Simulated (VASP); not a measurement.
# Cl: electric field gradients with PBE

Crystal: Cl.

```
Cl
1.0
     3.66815    0.00000    0.00000
    -1.83407    3.17671    0.00000
     0.00000    0.00000    3.92422
Cl
2
Direct
  0.33333 0.66667 0.25000
  0.66667 0.33333 0.75000
```

| Property | Result |
| --- | --- |
| Program | VASP 6.6.1 |
| Task | electric field gradients |
| Functional | PBE |
| Potentials or basis | VASP PAW PBE potentials, release 64 (Cl) |
| Cutoff | 520 eV |
| k mesh | 19 × 19 × 10 |
| Occupations | fermi-dirac, width 0.03 eV |
| Spin | no spin polarisation |
| Dipole correction | no |
| Further INCAR settings | ALGO = Normal; EDIFF = 1e-08; NBANDS = 14 |

```
Pressure                                : -0.1 GPa
Band gap on the k mesh                  : zero (bands 7 and 8 overlap by 1.90 eV)
Largest electric field gradient by atom : Cl +139.2 V/Å²
```

Levels at points of the mesh, in eV from the Fermi level:
```csv
k point,band 5,band 6,band 7,band 8,band 9,band 10
"(0.00, 0.00, 0.00)",-2.11,-0.23,-0.23,0.78,7.61,8.39
"(0.00, 0.00, 0.50)",-1.17,-1.17,-1.17,-1.17,10.40,10.40
```

Electric field gradients, principal values (V/Å²):
```
atom    least   middle  greatest (by size)
1 Cl  -69.580  -69.581             139.160
2 Cl  -69.580  -69.581             139.160
```

It took 99 s on 1 thread of Intel(R) Xeon(R) Platinum 8488C (Sapphire Rapids), with other jobs on the host, peak memory 0.23 GiB.

Caveat: without QUAD_EFG the Cq values of the log hold for a quadrupole moment of 1 mb, not for the nuclei.
